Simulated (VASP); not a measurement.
Wanted: the native input for a VASP 6.6.1 run.

```yaml
Task: single point
Functional: PBE
Dispersion: D3(BJ)
Potentials_or_basis: VASP PAW PBE potentials, release 64 (Si, W_sv)
Cutoff: 500 eV
k_mesh: 8 × 8 × 8
Occupations: gaussian, width 0.1 eV
Spin: no spin polarisation
Dipole_correction: no
Further_INCAR_settings: ALGO = Normal; EDIFF = 1e-06; NBANDS = 18
```

The structure of Si2W lies in POSCAR:

```
Si2W
1.0
   -1.6060000000      1.6060000000      3.9400000000
    1.6060000000     -1.6060000000      3.9400000000
    1.6060000000      1.6060000000     -3.9400000000
Si W
2 1
Direct
    0.3330000000      0.3330000000      0.0000000000
    0.6670000000      0.6670000000      0.0000000000
    0.0000000000      0.0000000000      0.0000000000
```

The input as run:

INCAR

```
SYSTEM = Si2W
ALGO = Normal
EDIFF = 1E-6
ENCUT = 500
GGA = PE
GGA_COMPAT = .FALSE.
ISIF = 2
ISMEAR = 0
IVDW = 12
LASPH = .TRUE.
LCHARG = .FALSE.
LREAL = .FALSE.
LWAVE = .FALSE.
NBANDS = 18
NELM = 120
PREC = Accurate
SIGMA = 0.1
```

KPOINTS

```
k-points
0
G
  8 8 8
  0 0 0
```

Potentials or basis: VASP PAW PBE potentials, release 64 (Si, W_sv).

Command:

```sh
$ cat potpaw_PBE.64/Si/POTCAR potpaw_PBE.64/W_sv/POTCAR > POTCAR
$ mpirun -np 1 vasp_std > vasp.out
```

Results of the run:

The pressure is -5.2 GPa. The largest force is 0.255 eV/Å and the band gap on the k mesh is zero (bands 11 and 12 overlap by 1.27 eV). The dispersion energy per atom is -0.569 eV.

Caveat: the cell stands under tension; spin-orbit coupling is left out, which moves the levels of the heavy elements.

Run time: 47 s on 1 thread of Intel(R) Xeon(R) Processor (Emerald Rapids), on a shared host, peak memory 0.23 GiB.
